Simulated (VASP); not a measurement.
A run of VASP 6.6.1 is set up as follows.

The input INCAR:

```
SYSTEM = FeCl
PREC     = Accurate       ! precision mode
ENCUT    = 600            ! plane-wave cutoff, eV
EDIFF    = 1E-6           ! SCF threshold, eV
ISMEAR   = -1             ! smearing method
SIGMA    = 0.1            ! smearing width, eV
LREAL    = .False.        ! projectors in reciprocal space
LASPH    = .True.         ! aspherical terms in the spheres
NELM     = 200            ! most SCF steps
ALGO     = Normal         ! electronic algorithm
ISIF     = 2              ! what is computed and relaxed
LWAVE    = .False.        ! write WAVECAR
LCHARG   = .False.        ! write CHGCAR
ISPIN    = 2              ! spin polarisation
MAGMOM   = -3.19 3.22 3.22 3.23 0.02 0.02 0.02 0.02 ! initial moments
LORBIT   = 11             ! projections on sites
LMAXMIX  = 4              ! l up to which the mixer works
GGA      = PE             ! functional
ISYM     = 0            
NBANDS   = 44             ! bands
GGA_COMPAT= .False.
```

The input KPOINTS:

```
Automatic mesh
0
Gamma
  2 2 2
  0 0 0
```

File POSCAR:

```
FeCl
1.0
    6.2011521780      0.0000000000      0.0000000000
    0.0000000000      6.2011521780      0.0000000000
    0.0000000000      0.0000000000      6.2011521780
Fe Cl
4 4
Direct
    0.0025714120      0.0041736890      0.0017065420
    0.0042846340      0.5000818270      0.4960182240
    0.5036532890      0.0033333210      0.4990601780
    0.4979102390      0.4987946970      0.0034180330
    0.2514892710      0.2458137540      0.2526514780
    0.2538685160      0.7480301110      0.7507991600
    0.7518478070      0.2518987330      0.7518357890
    0.7520776290      0.7475446680      0.2525568320
```

Potentials or basis: VASP PAW PBE potentials, release 64 (Fe, Cl).

Run with:

```console
$ cat potpaw_PBE.64/Fe/POTCAR potpaw_PBE.64/Cl/POTCAR > POTCAR
$ mpirun -np 1 vasp_std > vasp.out
```

Problem. Predict the largest force.

Solution. 0.069 eV/Å.

Problem. Predict the pressure.

Solution. -6.5 GPa.

Problem. Predict the net moment.

Solution. 6.50 μB per cell.

Stress tensor (GPa, compression positive):
```
-6.52  0.05 -0.10
 0.05 -6.52  0.00
-0.10  0.00 -6.52
```

Caveat: the k points lie up to 0.51 Å⁻¹ apart.

Time and hardware: the PBE single point behind this (8 atoms in its input) took 12 min on one MPI rank of AMD EPYC 7R43 (Zen 3). The host was shared with other jobs, which can slow a run.
